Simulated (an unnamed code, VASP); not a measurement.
This is a calculation of CuO for the unnamed code.

The input input.yaml:

```yaml
crystal:
  lattice:
    - [2.34185, -1.7113, 0.0]
    - [2.34185, 1.7113, 0.0]
    - [-0.8500274268, 0.0, 5.0578693947]
  atoms:
    - { symbol: Cu, position: [0.5, 0.0, 0.5] }
    - { symbol: Cu, position: [0.0, 0.5, 0.0] }
    - { symbol: O, position: [0.4184, 0.5816, 0.75] }
    - { symbol: O, position: [0.5816, 0.4184, 0.25] }
hamiltonian:
  xc: rpbe
  pseudopotentials: { kind: paw }
  dispersion: d3bj
kpoints:
  mp_grid: { grid: [10, 10, 5] }
scf:
  occupations: { method: fermi_dirac, width: 0.05 }
output:
  forces: true
  stress: true
relax:
  f_tol: 0.01
  max_steps: 40
  cell: { stress_tol: 0.05 }
```

Potentials or basis: unnamed-code PAW.

Launch:

```bash
$ dft run input.yaml --threads 2 --pin off --max-ram 5632MiB --backend cpu --events-out ev --progress --plain --runs-dir out
```

**Question.** Set up the same calculation for VASP 6.6.1. Potentials there: VASP PAW PBE potentials, release 64 (Cu, O).

**Answer.** As run (the cutoff follows the program's own potentials):

INCAR

```
SYSTEM = CuO
  PREC = Accurate
  ENCUT = 600
  EDIFF = 1E-7
  ISMEAR = -1
  SIGMA = 0.05
  LREAL = .False.
  LASPH = .True.
  NELM = 80
  ALGO = Normal
  ISIF = 3
  LWAVE = .False.
  LCHARG = .False.
  GGA = RP
  IVDW = 12
  IBRION = 2
  NSW = 60
  EDIFFG = -0.01
```

The input KPOINTS:

```
Automatic mesh
0
Gamma
  10 10 5
  0 0 0
```

Contents of POSCAR:

```
CuO
1.0
    2.3418500000     -1.7113000000      0.0000000000
    2.3418500000      1.7113000000      0.0000000000
   -0.8500274268      0.0000000000      5.0578693947
Cu O
2 2
Direct
    0.5000000000      0.0000000000      0.5000000000
    0.0000000000      0.5000000000      0.0000000000
    0.4184000000      0.5816000000      0.7500000000
    0.5816000000      0.4184000000      0.2500000000
```

Potentials or basis: VASP PAW PBE potentials, release 64 (Cu, O).

Run with:

```bash
$ cat potpaw_PBE.64/Cu/POTCAR potpaw_PBE.64/O/POTCAR > POTCAR
$ mpirun -np 1 vasp_std > vasp.out
```

Both were run:

|  | VASP | unnamed code | unnamed code less VASP |
| --- | --- | --- | --- |
| relaxed volume (Å³/atom) | 8.77 | 8.84 | +0.075 |
| relaxed length of the cell vector where the two differ most in proportion (Å) | 2.870 | 2.857 | -0.0124 |

VASP's potentials were made for PBE, not for RPBE. VASP's potentials hold 34 valence electrons a cell and the unnamed code's 50, so a difference there can come from the potentials and not from the codes.

Noted on the unnamed code's run: the plane-wave basis is chosen anew once the cell has moved, so the energies of steps on either side of that aren't comparable.

How long it took:

- unnamed code: 95 s of wall time on 2 threads of an Intel Xeon at 2.5 GHz (Skylake/Cascade Lake), started by `dft run input.yaml --threads 2 --pin off --max-ram 5632MiB --backend cpu --events-out ev --progress --plain --runs-dir out`.

Each time is that of a single run on a host shared with other jobs, which can slow it. The unnamed code's time covers its whole relaxation, of 13 steps. The unnamed code was a development build. These times show the scale of the cost.
